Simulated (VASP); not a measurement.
Crystal: LiH.

```
Li H
1.0
     1.17824    0.68025    8.44367
    -1.17824    0.68025    8.44367
     0.00000   -1.36051    8.44367
Li H
4 4
Cartesian
  0.0000 0.0000 0.0000
  0.0000 0.0000 12.6655
  0.0000 0.0000 23.1619
  0.0000 0.0000 2.1691
  0.0000 0.0000 20.0757
  0.0000 0.0000 5.2553
  0.0000 0.0000 15.8110
  0.0000 0.0000 9.5201
```

The cell was generated, and may not be a known phase.

```yaml
Program: VASP 6.6.1
Task: relaxation of cell and atoms
Functional: PBE
Potentials_or_basis: VASP PAW PBE potentials, release 64 (Li_sv, H)
Cutoff: 600 eV
k_mesh: 12 × 12 × 12
Occupations: gaussian, width 0.1 eV
Spin: no spin polarisation
```

At the start: pressure 36.4 GPa; volume 5.08 Å³/atom.

**Question.** How do energy, volume and symmetry change on relaxing?

**Answer.** Over 7 steps the energy falls by 240.9 meV/atom and the volume is 7.84 Å³/atom (+54.5 %); space group R-3m (No. 166, to 0.1 Å) before and after.

Step by step:
| step | energy change (eV) | largest force (eV/Å) | pressure (GPa) | volume (Å³) |
| --- | --- | --- | --- | --- |
| 1 | 0.0000 | 0.2228 | 36.35 | 40.61 |
| 2 | -1.1987 | 0.0149 | 18.07 | 47.75 |
| 3 | -1.8907 | 0.1685 | 2.81 | 59.17 |
| 4 | -1.9188 | 0.1994 | 0.26 | 62.14 |
| 5 | -1.9190 | 0.2039 | -0.13 | 62.64 |
| 6 | -1.9253 | 0.1084 | -0.17 | 62.69 |
| 7 | -1.9275 | 0.0241 | -0.21 | 62.74 |

Final structure:
```
CELL_PARAMETERS angstrom
1.38341 0.79871 9.46362
-1.38341 0.79871 9.46362
0.00000 -1.59743 9.46362
ATOMIC_POSITIONS crystal
Li 0.00000 0.00000 0.00000
Li 0.50000 0.50000 0.50000
Li 0.91457 0.91457 0.91457
Li 0.08543 0.08543 0.08543
H 0.79250 0.79250 0.79250
H 0.20750 0.20750 0.20750
H 0.62417 0.62417 0.62417
H 0.37583 0.37583 0.37583
```

Caveat: the cutoff is under 1.25 times the usual one of these potentials, so pressure, stress and relaxed cells hold a basis-set (Pulay) error; the volume moved by over 15 % at a fixed basis, so the end points are rough.

Run time: the PBE cell relaxation behind this (8 atoms in its input) needed 52 min of wall time on one MPI rank of Intel Xeon 6975P-C (Granite Rapids). Command: `mpirun -np 1 vasp_std > vasp.out`. The host was shared with other jobs.
